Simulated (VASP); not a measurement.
**Al5As: single point with PBE**

Crystal: Al5As.

```
Al As
1.0
    -3.75006    3.75006    2.49343
     3.75006   -3.75006    2.49343
     3.75006    3.75006   -2.49343
Al As
5 1
Direct
  0.50000 0.83304 0.33304
  0.50000 0.16696 0.66696
  0.83304 0.50000 0.33304
  0.16696 0.50000 0.66696
  0.00000 0.00000 0.00000
  0.50000 0.50000 0.00000
```

The cell was generated, and may not be a known phase.

| Quantity | Value |
| --- | --- |
| Program | VASP 6.6.1 |
| Task | single point |
| Functional | PBE |
| Potentials or basis | VASP PAW PBE potentials, release 64 (Al, As) |
| Cutoff | 500 eV |
| k mesh | 4 × 4 × 4 |
| Occupations | gaussian, width 0.2 eV |
| Spin | no spin polarisation |
| Dipole correction | no |
| Further INCAR settings | ALGO = Normal; EDIFF = 1e-06; NBANDS = 19 |

```
Pressure               : 0.3 GPa
Largest force          : 0.012 eV/Å
Band gap on the k mesh : zero (bands 10 and 11 overlap by 1.89 eV)
```

Forces in eV/Å, atoms in the order of the input:
```
Al   0.012  0.000  0.000
Al  -0.012  0.000  0.000
Al   0.000  0.012  0.000
Al   0.000 -0.012  0.000
Al   0.000  0.000  0.000
As   0.000  0.000  0.000
```

Stress tensor (GPa, compression positive):
```
0.44 0.00 0.00
0.00 0.44 0.00
0.00 0.00 0.03
```

Levels at points of the mesh, in eV from the Fermi level:
```
           k point  band 6  band 7  band 8  band 9  band 10  band 11  band 12  band 13  band 14  band 15
(0.00, 0.00, 0.00)   -2.38   -1.90   -1.74   -1.51    -0.81    -0.81     0.71     0.73     0.73     1.12
(0.50, 0.00, 0.00)   -3.83   -2.49   -2.02   -0.64     0.54     0.91     1.68     1.74     2.50     2.69
(0.50, 0.50, 0.00)   -3.80   -2.56   -2.15   -2.15    -1.72     1.10     1.87     2.41     2.51     2.96
(0.50, 0.50, 0.50)   -3.35   -1.45   -1.09   -0.51    -0.51     1.66     2.02     2.02     2.14     2.67
```

It took 39 s on 1 thread of Intel Xeon 8481C, with other jobs on the host, peak memory 0.3 GiB.

Caveat: the k points lie up to 0.38 Å⁻¹ apart, too coarse for converged energies and pressures of a metal.
